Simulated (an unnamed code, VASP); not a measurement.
# Two plane-wave programs on Au

File INCAR:

```
SYSTEM = Au
PREC = Accurate ; ENCUT = 600
EDIFF = 1E-6 ; ISMEAR = 0
SIGMA = 0.1 ; LREAL = .False.
LASPH = .True. ; NELM = 80
ALGO = Normal ; ISIF = 3
LWAVE = .False. ; LCHARG = .False.
GGA = PS ; IBRION = 2
NSW = 90 ; EDIFFG = -0.04
```

Contents of KPOINTS:

```
Automatic mesh
0
Gamma
  6 6 6
  0 0 0
```

POSCAR

```
Au
1.0
    4.9204593072      0.0000000000      0.0000000000
   -2.4602296536      4.2612427583      0.0000000000
    0.0000000000      0.0000000000      3.0164554883
Au
3
Direct
    0.0000000000      0.0000000000      0.0000000000
    0.3333333333      0.6666666667      0.5000000000
    0.6666666667      0.3333333333      0.5000000000
```

Input for the unnamed code:

```yaml
crystal:
  lattice:
    - [4.9204593072, 0.0, 0.0]
    - [-2.4602296536, 4.2612427583, 0.0]
    - [0.0, 0.0, 3.0164554883]
  atoms:
    - { symbol: Au, position: [0.0, 0.0, 0.0] }
    - { symbol: Au, position: [0.3333333333, 0.6666666667, 0.5] }
    - { symbol: Au, position: [0.6666666667, 0.3333333333, 0.5] }
basis:
  ecutwfc: 420
kpoints:
  mp_grid: { grid: [6, 6, 6] }
hamiltonian:
  xc: pbesol
scf:
  occupations: { method: gaussian, width: 0.1 }
  lower_state_search: "off"
output:
  forces: true
  stress: true
  eigenvalues: true
relax:
  adjacent_minimum: "off"
  f_tol: 0.04
  max_steps: 70
  cell: { stress_tol: 0.4 }
```

Alike in both runs: task relaxation of cell and atoms; functional PBEsol; k mesh 6 × 6 × 6; occupations gaussian, width 0.1 eV; no spin polarisation.

|  | VASP | unnamed code |
| --- | --- | --- |
| version | VASP 6.6.1 | unnamed code |
| potentials or method | VASP PAW PBE potentials, release 64 (Au), cutoff 600 eV | scalar-relativistic, plane waves, PAW |
| valence electrons in the cell | 33 | 57 |

|  | VASP | unnamed code | unnamed code less VASP |
| --- | --- | --- | --- |
| gap on the k mesh at the Fermi level, each at its own relaxed structure (eV) | none | none | - |
| relaxed volume (Å³/atom) | 17.38 | 17.40 | +0.021 |
| relaxed length of the cell vector where the two differ most in proportion (Å) | 4.704 | 4.707 | +0.0029 |

VASP's potentials were made for PBE, not for PBEsol. A gap of «none» marks a metal or a gap that the smearing closes. VASP's potentials hold 33 valence electrons a cell and the unnamed code's 57, so a difference there can come from the potentials and not from the codes.

Neither program's run includes spin-orbit coupling. Noted on VASP's run: the volume moved by over 15 %.
